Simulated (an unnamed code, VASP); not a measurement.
Cd: VASP beside the unnamed code

File INCAR:

```
SYSTEM = Cd
PREC     = Accurate       ! precision mode
ENCUT    = 600            ! plane-wave cutoff, eV
EDIFF    = 1E-7           ! SCF threshold, eV
ISMEAR   = -1             ! smearing method
SIGMA    = 0.05           ! smearing width, eV
LREAL    = .FALSE.        ! projectors in reciprocal space
LASPH    = .TRUE.         ! aspherical terms in the spheres
NELM     = 60             ! most SCF steps
ALGO     = Fast           ! electronic algorithm
ISIF     = 3              ! what is computed and relaxed
LWAVE    = .FALSE.        ! write WAVECAR
LCHARG   = .FALSE.        ! write CHGCAR
GGA      = PE             ! functional
IVDW     = 13             ! dispersion correction
IBRION   = 2              ! ionic algorithm
NSW      = 60             ! ionic steps
EDIFFG   = -0.01          ! ionic threshold
```

The input KPOINTS:

```
regular mesh
0
G
  10 10 10
  0 0 0
```

Contents of POSCAR:

```
Cd
1.0
   -1.7843220000      1.7843220000      1.7843220000
    1.7843220000     -1.7843220000      1.7843220000
    1.7843220000      1.7843220000     -1.7843220000
Cd
1
Direct
    0.0000000000      0.0000000000      0.0000000000
```

Contents of input.yaml:

```yaml
crystal:
  lattice:
    - [-1.784322, 1.784322, 1.784322]
    - [1.784322, -1.784322, 1.784322]
    - [1.784322, 1.784322, -1.784322]
  atoms:
    - { symbol: Cd, position: [0.0, 0.0, 0.0] }
hamiltonian:
  xc: pbe
  pseudopotentials: { kind: paw }
  dispersion: d4
kpoints:
  mp_grid: { grid: [10, 10, 10] }
scf:
  occupations: { method: fermi_dirac, width: 0.05 }
output:
  forces: true
  stress: true
  eigenvalues: true
relax:
  f_tol: 0.01
  max_steps: 40
  cell: { stress_tol: 0.05 }
```

Alike in both runs: task relaxation of cell and atoms; functional PBE; dispersion D4; k mesh 10 × 10 × 10; occupations fermi-dirac, width 0.05 eV; no spin polarisation.

```csv
,VASP,unnamed code
version,VASP 6.6.1,unnamed code
potentials or method,"VASP PAW PBE potentials, release 64 (Cd)",unnamed-code PAW
plane-wave cutoff (eV),600,420
valence electrons in the cell,12,20
```

```tsv
	VASP	unnamed code	unnamed code less VASP
gap on the k mesh at the Fermi level, each at its own relaxed structure (eV)	none	none	-
relaxed volume (Å³/atom)	22.00	21.91	-0.093
relaxed length of the cell vector where the two differ most in proportion (Å)	3.058	3.053	-0.0043
```

A gap of «none» marks a metal or a gap that the smearing closes. VASP's potentials hold 12 valence electrons a cell and the unnamed code's 20, so a difference there can come from the potentials and not from the codes.

Noted on the unnamed code's run: the plane-wave basis is chosen anew once the cell has moved, so the energies of steps on either side of that aren't comparable.

Cost of the runs:

|  | VASP | unnamed code |
| --- | --- | --- |
| wall time | not given | 2 s |
| run on | 1 core | 2 threads |
| processor | Intel Xeon Platinum 8488C (Sapphire Rapids) | Arm Neoverse V2 |
| launch command | `mpirun -np 1 vasp_std > vasp.out` | `dft run input.yaml --threads 2 --pin off --max-ram 5632MiB --backend cpu --events-out ev --progress --plain --runs-dir out` |

Each time is that of a single run on a shared host, so it is rough. The unnamed code's time covers its whole relaxation, of 4 steps. The unnamed code was a development build. These times show the scale of the cost.
